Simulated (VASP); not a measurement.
# BN (P6_3mc) in VASP: further runs

The runs below take BN through single point, relaxation of cell and atoms, with PBE+D3(BJ).

All numbers are computed with VASP 6.6.1; they aren't measurements. Logs are shortened: lines on timing, memory, paths and dates and some standing lists are left out, and cuts for length are marked.

**1. The cell of the first run**

The structure is hexagonal, space group P6_3mc (No. 186). Conventional cell: a = 2.501 Å, b = 2.501 Å, c = 4.138 Å, α = 90.00°, β = 90.00°, γ = 120.00°. B (site symmetry 3m) has 4 N at 1.53 to 1.55 Å within 2.0 Å. Within 2.0 Å of N (site symmetry 3m) lie 4 B at 1.53 to 1.55 Å.

**2. Single point, PBE+D3(BJ)**

INCAR reads:

```
ALGO = Normal ; EDIFF = 1E-6
ENCUT = 600 ; GGA = PE
GGA_COMPAT = F ; ISIF = 2
ISMEAR = 0 ; IVDW = 12
LASPH = T ; LCHARG = F
LREAL = F ; LWAVE = F
NBANDS = 16 ; NELM = 120
PREC = Accurate ; SIGMA = 0.01
```

KPOINTS reads:

```
k-points
0
Gamma
  8 8 5
```

POSCAR reads:

```
BN
1.0
    2.5009260504      0.0000000000      0.0000000000
   -1.2504630252      2.1658654926      0.0000000000
    0.0000000000      0.0000000000      4.1376529905
B N
2 2
Direct
    0.6666666667      0.3333333333      0.0004209398
    0.3333333333      0.6666666667      0.5004209398
    0.6666666667      0.3333333333      0.3745790602
    0.3333333333      0.6666666667      0.8745790602
```

Potentials or basis: VASP PAW PBE potentials, release 64 (B, N).

On the command line:

```sh
$ cat potpaw_PBE.64/B/POTCAR potpaw_PBE.64/N/POTCAR > POTCAR
$ mpirun -np 1 vasp_std > vasp.out
```

OUTCAR:

```text
EDIFF = 1E-6
   ENCUT = 600
   GGA = PE
   ISIF = 2
   ISMEAR = 0
   IVDW = 12
   LASPH = T
   LREAL = F
   NELM = 120
   PREC = Accurate
 IVDW          = 12

 ion  position               nearest neighbor table
   1  0.667  0.333  0.000-   4 1.53   4 1.53   4 1.53   3 1.55
   2  0.333  0.667  0.500-   3 1.53   3 1.53   3 1.53   4 1.55
   3  0.667  0.333  0.375-   2 1.53   2 1.53   2 1.53   1 1.55
   4  0.333  0.667  0.875-   1 1.53   1 1.53   1 1.53   2 1.55

  LATTYP: Found a hexagonal cell.
 ALAT       =     2.5009260504
 C/A-ratio  =     1.6544483552

  Lattice vectors:

 A1 = (   2.5009260504,   0.0000000000,   0.0000000000)
 A2 = (  -1.2504630252,   2.1658654926,   0.0000000000)
 A3 = (   0.0000000000,   0.0000000000,   4.1376529905)

Analysis of symmetry for initial positions (statically):
=====================================================================
 Subroutine PRICEL returns:
 Original cell was already a primitive cell.

 Routine SETGRP: Setting up the symmetry group for a
 hexagonal supercell.

 Subroutine GETGRP returns: Found 12 space group operations
 (whereof  6 operations were pure point group operations)
 out of a pool of 24 trial point group operations.

The static configuration has the point symmetry C_3v.
 The point group associated with its full space group is C_6v.

Analysis of symmetry for dynamics (positions and initial velocities):
=====================================================================
 Subroutine PRICEL returns:
 Original cell was already a primitive cell.

 Routine SETGRP: Setting up the symmetry group for a
 hexagonal supercell.

 Subroutine GETGRP returns: Found 12 space group operations
 (whereof  6 operations were pure point group operations)
 out of a pool of 24 trial point group operations.

The dynamic configuration has the point symmetry C_3v.
 The point group associated with its full space group is C_6v.

 Subroutine INISYM returns: Found 12 space group operations
 (whereof  6 operations are pure point group operations),
 and found     1 'primitive' translations

----------------------------------------------------------------------------------------

                                     Primitive cell

  volume of cell :      22.4123

  direct lattice vectors                    reciprocal lattice vectors
     2.500926050  0.000000000  0.000000000     0.399851887  0.230854594  0.000000000
    -1.250463025  2.165865493  0.000000000     0.000000000  0.461709189  0.000000000
     0.000000000  0.000000000  4.137652991     0.000000000  0.000000000  0.241682906

  length of vectors
     2.500926050  2.500926050  4.137652991     0.461709189  0.461709189  0.241682906

  position of ions in fractional coordinates (direct lattice)
     0.666666667  0.333333333  0.000420940
     0.333333333  0.666666667  0.500420940
     0.666666667  0.333333333  0.374579060
     0.333333333  0.666666667  0.874579060

  ion indices of the primitive-cell ions
   primitive index   ion index
                 1           1
                 2           2
                 3           3
                 4           4

----------------------------------------------------------------------------------------

 KPOINTS: k-points

Automatic generation of k-mesh.
 Grid dimensions read from file:
 generate k-points for:    8    8    5

 Generating k-lattice:

  Cartesian coordinates                     Fractional coordinates (reciprocal lattice)
     0.049981486  0.028856824  0.000000000     0.125000000  0.000000000  0.000000000
     0.000000000  0.057713649  0.000000000     0.000000000  0.125000000  0.000000000
     0.000000000  0.000000000  0.048336581     0.000000000  0.000000000  0.200000000

  Length of vectors
     0.057713649  0.057713649  0.048336581

  Shift w.r.t. Gamma in fractional coordinates (k-lattice)
     0.000000000  0.000000000  0.000000000

 Subroutine IBZKPT returns following result:
 ===========================================

 Found     30 irreducible k-points:

 Following reciprocal coordinates:
            Coordinates               Weight
  0.000000  0.000000  0.000000      1.000000
  0.125000  0.000000  0.000000      6.000000
  0.250000  0.000000  0.000000      6.000000
  0.375000  0.000000  0.000000      6.000000
  0.500000  0.000000  0.000000      3.000000
  0.125000  0.125000  0.000000      6.000000
[... 16 lines left out ...]
  0.250000  0.000000  0.400000     12.000000
  0.375000  0.000000  0.400000     12.000000
 [... further k-points ...]
   k-points           NKPTS =     30   k-points in BZ     NKDIM =     30   number of bands    NBANDS=     16
   number of dos      NEDOS =    301   number of ions     NIONS =      4
   total plane-waves  NPLWV =  14400
   dimension x,y,z NGX =    20 NGY =   20 NGZ =   36
   dimension x,y,z NGXF=    40 NGYF=   40 NGZF=   72
   ions per type =               2   2
   NGX,Y,Z   is equivalent  to a cutoff of  13.29, 13.29, 14.46 a.u.
   NGXF,Y,Z  is equivalent  to a cutoff of  26.59, 26.59, 28.93 a.u.
 SYSTEM =  unknown system
   PREC   = accura    normal or accurate (medium, high low for compatibility)
   ISTART =      0    job   : 0-new  1-cont  2-samecut
   ICHARG =      2    charge: 1-file 2-atom 10-const
   ISPIN  =      1    spin polarized calculation?
   LNONCOLLINEAR =      F non collinear calculations
   LSORBIT =      F    spin-orbit coupling
   LASPH  =      T    aspherical Exc in radial PAW
   ENCUT  =  600.0 eV  44.10 Ry    6.64 a.u.   4.99  4.99  8.26*2*pi/ulx,y,z
   NELM   =    120;   NELMIN=  2; NELMDL= -5     # of ELM steps
   EDIFF  = 0.1E-05   stopping-criterion for ELM
   LREAL  =      F    real-space projection
   EDIFFG = 0.1E-04   stopping-criterion for IOM
   NSW    =      0    number of steps for IOM
   IBRION =     -1    ionic relax: 0-MD 1-quasi-New 2-CG
   NFREE  =      0    steps in history (QN), initial steepest desc. (CG)
   ISIF   =      2    stress and relaxation
   ISYM   =      2    0-nonsym 1-usesym 2-fastsym
   POTIM  = 0.5000    time-step for ionic-motion
   TEBEG  =    0.0;   TEEND  =   0.0 temperature during run
   PSTRESS=    0.0 pullay stress
   NELECT =      16.0000    total number of electrons
   NUPDOWN=      -1.0000    fix difference up-down
   EMIN   =  10.00;   EMAX   =-10.00  energy-range for DOS
   EFERMI =   0.00;   METHOD = LEGACY
   ISMEAR =     0;   SIGMA  =   0.01  broadening in eV -4-tet -1-fermi 0-gaus
   EFERMI_NEDOS =   21; number of points for ismear=-14 and -15
   IALGO  =     38    algorithm
   IMIX   =      4    mixing-type and parameters
     AMIX     =   0.40;   BMIX     =  1.00
     AMIX_MAG =   1.60;   BMIX_MAG =  1.00
  volume/ion in A,a.u.               =       5.60        37.81
  Fermi-wavevector in a.u.,A,eV,Ry     =   1.463140  2.764935 29.127081  2.140780
  Thomas-Fermi vector in A             =   2.579271
   LORBIT       =      0    0 simple, 1 ext, 2 COOP (PROOUT), +10 PAW based schemes
   GGA     = PE    functional components
   LHFCALC =     F    Hartree Fock is set to
   AEXX    =    0.0000 exact exchange contribution
   IVDW    =    12    specifies the selected vdW correction
   LEPSILON=     F    determine dielectric tensor
   LRPA    =     F    only Hartree local field effects (RPA)
 non-spin polarized calculation
 Gauss-broadening in eV      SIGMA  =   0.01
  energy-cutoff  :      600.00
  volume of cell :       22.41
 maximum number of plane-waves:       763
 NGX is ok and might be reduce to    20

 number of electron      16.0000000 magnetization

 Free energy of the ion-electron system (eV)
  ---------------------------------------------------
  ext. energy  EPLUGINS =         0.00000000
  ---------------------------------------------------
  free energy    TOTEN  =       -34.71992964 eV

  energy without entropy =      -34.71992964  energy(sigma->0) =      -34.71992964

 E-fermi :   8.3776     XC(G=0): -13.0753

 val. band max:        8.2454544870   @ k =   0.0000   0.0000   0.0000
 cond. band min:      13.6563125415   @ k =   0.3750   0.2500   0.0000
 fundamental gap:      5.4108580545
 Fermi energy:         8.3776253631

 k-point     1 :       0.0000    0.0000    0.0000
  band No.  band energies     occupation
      1     -12.7966      2.00000
      2      -8.3935      2.00000
      3      -3.2042      2.00000
      4       6.0012      2.00000
      5       6.0012      2.00000
      6       7.9283      2.00000
[... 8 lines left out ...]
     15      20.5490      0.00000
     16      25.1448      0.00000

 k-point     2 :       0.1250    0.0000    0.0000
  band No.  band energies     occupation
      1     -12.4428      2.00000
      2      -8.1216      2.00000
      3      -2.8560      2.00000
      4       4.5022      2.00000
      5       5.3772      2.00000
      6       7.0057      2.00000
[... 8 lines left out ...]
     15      21.5588      0.00000
     16      24.5328      0.00000

 k-point     3 :       0.2500    0.0000    0.0000
  band No.  band energies     occupation
      1     -11.4070      2.00000
      2      -7.4037      2.00000
      3      -1.8455      2.00000
      4       1.5061      2.00000
      5       4.2137      2.00000
      6       4.3723      2.00000
[... 8 lines left out ...]
     15      23.8217      0.00000
     16      24.3554      0.00000

 k-point     4 :       0.3750    0.0000    0.0000
  band No.  band energies     occupation
      1      -9.8128      2.00000
      2      -6.7729      2.00000
      3      -1.0667      2.00000
      4      -0.2729      2.00000
      5       1.7008      2.00000
      6       3.3101      2.00000
[... 8 lines left out ...]
     15      24.7478      0.00000
     16      25.9822      0.00000
[... 324 lines left out ...]
 k-point    22 :       0.1250    0.0000    0.4000
  band No.  band energies     occupation
      1     -11.4682      2.00000
      2     -10.3153      2.00000
      3       0.9450      2.00000
      4       3.8155      2.00000
      5       5.2843      2.00000
      6       6.1058      2.00000
[... 8 lines left out ...]
     15      22.1396      0.00000
     16      23.3518      0.00000

 k-point    23 :       0.2500    0.0000    0.4000
  band No.  band energies     occupation
      1     -10.4720      2.00000
      2      -9.3807      2.00000
      3       0.9287      2.00000
      4       2.3709      2.00000
      5       3.0890      2.00000
      6       4.8932      2.00000
[... 8 lines left out ...]
     15      23.4319      0.00000
     16      24.1701      0.00000

 k-point    24 :       0.3750    0.0000    0.4000
  band No.  band energies     occupation
      1      -8.9957      2.00000
      2      -8.0990      2.00000
      3      -1.2061      2.00000
      4      -0.3151      2.00000
      5       3.2562      2.00000
      6       4.1489      2.00000
[... 8 lines left out ...]
     15      24.3075      0.00000
     16      25.6234      0.00000

 [... further k-points ...]

------------------------ aborting loop because EDIFF is reached ----------------------------------------

 Edisp (eV)   -0.88231

 E8    (eV) :    -0.2608

  FORCE on cell =-STRESS in cart. coord.  units (eV):
  Direction    XX          YY          ZZ          XY          YZ          ZX
  --------------------------------------------------------------------------------------
  -------------------------------------------------------------------------------------
  Total       2.82234     2.82234     2.82017     0.00000     0.00000     0.00000
  in kB     201.75919   201.75919   201.60384     0.00000     0.00000     0.00000
  external pressure =      201.71 kB  Pullay stress =        0.00 kB

 VOLUME and BASIS-vectors are now :
 -----------------------------------------------------------------------------
  energy-cutoff  :      600.00
  volume of cell :       22.41
      direct lattice vectors                 reciprocal lattice vectors
     2.500926050  0.000000000  0.000000000     0.399851887  0.230854594  0.000000000
    -1.250463025  2.165865493  0.000000000     0.000000000  0.461709189  0.000000000
     0.000000000  0.000000000  4.137652991     0.000000000  0.000000000  0.241682906

 POSITION                                       TOTAL-FORCE (eV/Angst)
 -----------------------------------------------------------------------------------
      1.25046      0.72196      0.00174         0.000000     -0.000000      0.001283
     -0.00000      1.44391      2.07057         0.000000      0.000000      0.001283
      1.25046      0.72196      1.54988         0.000000     -0.000000     -0.001283
     -0.00000      1.44391      3.61870        -0.000000      0.000000     -0.001283
 -----------------------------------------------------------------------------------
    total drift:                                0.000000      0.000000     -0.000317

  FREE ENERGIE OF THE ION-ELECTRON SYSTEM (eV)
  ---------------------------------------------------
  free  energy   TOTEN  =       -35.6022370049 eV

  energy  without entropy=      -35.6022370049  energy(sigma->0) =      -35.60223700
```

It took 12 s on 1 thread of Intel Xeon 8481C, shared host; peak memory 0.15 GiB.

Results:

```
Free energy                : -35.6022 eV
Pressure                   : 20.2 GPa
Band gap on the k mesh     : 5.41 eV (least direct gap 8.53 eV)
Dispersion energy per atom : -0.221 eV
```

Caveat: the cell stands under pressure.

**3. Single point, PBE+D3(BJ)**

This run uses another cell than the first one, of 5.69 Å³/atom.

INCAR reads:

```
SYSTEM = BN
PREC = Accurate
ENCUT = 600
EDIFF = 1E-6
ISMEAR = 0
SIGMA = 0.01
LREAL = .FALSE.
LASPH = .TRUE.
NELM = 120
ALGO = Normal
ISIF = 2
LWAVE = .FALSE.
LCHARG = .FALSE.
GGA = PE
IVDW = 12
NBANDS = 16
GGA_COMPAT = .FALSE.
```

KPOINTS reads:

```
regular mesh
0
G
  8 8 5
  0 0 0
```

POSCAR reads:

```
BN
1.0
    2.5143789402      0.0000000000      0.0000000000
   -1.2571894701      2.1775160370      0.0000000000
    0.0000000000      0.0000000000      4.1593415166
B N
2 2
Direct
    0.6666666667      0.3333333333      0.0003609916
    0.3333333333      0.6666666667      0.5003609916
    0.6666666667      0.3333333333      0.3746390084
    0.3333333333      0.6666666667      0.8746390084
```

Potentials or basis: VASP PAW PBE potentials, release 64 (B, N).

On the command line:

```sh
$ cat potpaw_PBE.64/B/POTCAR potpaw_PBE.64/N/POTCAR > POTCAR
$ mpirun -np 1 vasp_std > vasp.out
```

Wall time 9.8 s (1 thread of Intel Xeon 8481C, shared host); peak memory 0.15 GiB.

Results (log left out):

- Free energy: -35.6408 eV
- Pressure: 13.1 GPa
- Band gap on the k mesh: 5.44 eV (least direct gap 8.46 eV)
- Dispersion energy per atom: -0.217 eV

Levels at points of the mesh, in eV from the valence-band top:
```
           k point  band 5  band 6  band 7  band 8  band 9  band 10  band 11  band 12
(0.00, 0.00, 0.00)   -2.21   -0.30    0.00    0.00    8.52     8.52     8.82     9.99
(0.50, 0.00, 0.00)   -7.14   -5.18   -4.62   -2.19    6.85     8.07    10.78    11.83
```

Caveat: the cell stands under pressure. Expect the measured gap to be larger: semilocal functionals such as PBE lack the derivative discontinuity.

(Part 1 of 2 ends here.)
